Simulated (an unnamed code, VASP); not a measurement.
**One calculation of Li, two programs**

The input INCAR:

```
PREC = Accurate ; ENCUT = 600
EDIFF = 1E-6 ; ISMEAR = 0
SIGMA = 0.1 ; LREAL = False
LASPH = True ; NELM = 100
ALGO = Fast ; ISIF = 3
LWAVE = False ; LCHARG = False
GGA = PE ; IBRION = 2
NSW = 100 ; EDIFFG = -0.01
```

The input KPOINTS:

```
Automatic mesh
0
Gamma
  24 24 24
```

Contents of POSCAR:

```
Li
1.0
   -1.5402576900      1.7801832900      1.9197165700
    1.5402576900     -1.7801832900      1.9197165700
    1.5402576900      1.7801832900     -1.9197165700
Li
1
Direct
    0.0000000000      0.0000000000      0.0000000000
```

Input for the unnamed code:

```yaml
crystal:
  lattice:
    - [-1.54025769, 1.78018329, 1.91971657]
    - [1.54025769, -1.78018329, 1.91971657]
    - [1.54025769, 1.78018329, -1.91971657]
  atoms:
    - { symbol: Li, position: [0.0, 0.0, 0.0] }
basis:
  ecutwfc: 420
kpoints:
  mp_grid: { grid: [24, 24, 24] }
hamiltonian:
  xc: pbe
scf:
  occupations: { method: gaussian, width: 0.1 }
output:
  forces: true
  stress: true
  eigenvalues: true
relax:
  adjacent_minimum: "off"
  f_tol: 0.01
  max_steps: 80
  cell: { stress_tol: 0.05 }
```

Alike in both runs: task relaxation of cell and atoms; functional PBE; k mesh 24 × 24 × 24; occupations gaussian, width 0.1 eV; no spin polarisation.

|  | VASP | unnamed code |
| --- | --- | --- |
| version | VASP 6.6.1 | unnamed code |
| potentials or method | VASP PAW PBE potentials, release 64 (Li_sv) | scalar-relativistic, plane waves, PAW |
| plane-wave cutoff (eV) | 600 | 420 |
| valence electrons in the cell | 3 | 3 |

|  | VASP | unnamed code | unnamed code less VASP |
| --- | --- | --- | --- |
| gap on the k mesh at the Fermi level, each at its own relaxed structure (eV) | none | none | - |
| relaxed volume (Å³/atom) | 20.09 | 20.24 | +0.152 |
| relaxed length of the cell vector where the two differ most in proportion (Å) | 2.975 | 2.984 | +0.0094 |

A gap of «none» marks a metal or a gap that the smearing closes.

Noted on VASP's run: the cutoff is under 1.25 times that of the potentials, so the pressure is a little rough.

Cost of the runs:

|  | unnamed code | VASP |
| --- | --- | --- |
| wall time | 273 s | not given |
| run on | 1 thread | 1 core |
| processor | Intel Xeon at 2.5 GHz (Skylake/Cascade Lake) | Intel Xeon 6975P-C (Granite Rapids) |
| launch command | `dft run input.yaml --threads 1 --pin off --max-ram 2560MiB --backend cpu --events-out ev --progress --plain --runs-dir out` | `mpirun -np 1 vasp_std > vasp.out` |

Each time is that of a single run on a shared host, so it is rough. The unnamed code's time covers its whole relaxation, of 8 steps. The unnamed code was a development build.
